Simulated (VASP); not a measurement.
## SiC: elastic constants with PBEsol

The system is SiC.

```xyz
2
Lattice="0.0000 2.1457 2.1457 2.1457 0.0000 2.1457 2.1457 2.1457 0.0000" Properties=species:S:1:pos:R:3 pbc="T T T"
Si    0.0000    0.0000    0.0000
C     3.2185    3.2185    3.2185
```

```
Program                   : VASP 6.6.1
Task                      : elastic constants
Functional                : PBEsol
Potentials or basis       : VASP PAW PBE potentials, release 64 (Si, C)
Cutoff                    : 600 eV
k mesh                    : 12 × 12 × 12
Occupations               : gaussian, width 0.01 eV
Spin                      : no spin polarisation
Dipole correction         : no
Ions in elastic constants : relaxed
Further INCAR settings    : ALGO = Normal; EDIFF = 1e-08; IBRION = 6; POTIM = 0.015; NSW = 1; ISIF = 3
```

```json
{"Elastic constants C11, C12, C44": "431, 179, 262 GPa", "Voigt bulk modulus": "263 GPa", "Highest phonon frequency at Γ, LO-TO splitting left out": "829 cm⁻¹"}
```

Phonon frequencies in cm⁻¹ (negative: imaginary):
| q point | frequencies |
| --- | --- |
| (0.000, 0.000, 0.000) | 0 0 0 829 829 829 |

Elastic tensor in Voigt notation (GPa, in the Cartesian axes of the cell as first typed):
```
431 179 179   0   0   0
179 431 179   0   0   0
179 179 431   0   0   0
  0   0   0 262   0   0
  0   0   0   0 262   0
  0   0   0   0   0 262
```

Clamped-ion elastic tensor (GPa):
```
431 179 179   0   0   0
179 431 179   0   0   0
179 179 431   0   0   0
  0   0   0 309   0   0
  0   0   0   0 309   0
  0   0   0   0   0 309
```

Run time: 7.9 min on 1 thread of Intel Xeon 6975P-C, on a shared host, peak memory 0.31 GiB.

On the elastic constants: the cell is under a pressure of 11.2 GPa, the mean of the first three numbers on the first "in kB" line of OUTCAR. By convention, VASP's IBRION = 6 tables give the curvature of the energy in logarithmic strain, while the moduli and stability follow from the slopes of stress against strain. In a stressed cell the two differ by the pressure in the nine constants of the upper-left block (C11, C12, …, C33). So 11.2 GPa was added to those nine, and the others, such as C44, are unchanged. That makes C11 431 GPa in place of 420, and the Voigt bulk modulus 263 GPa in place of 252.

Caveat: the cell is under stress, which shifts elastic constants; the PAW data sets were made with another functional, which shifts forces and pressure a little.
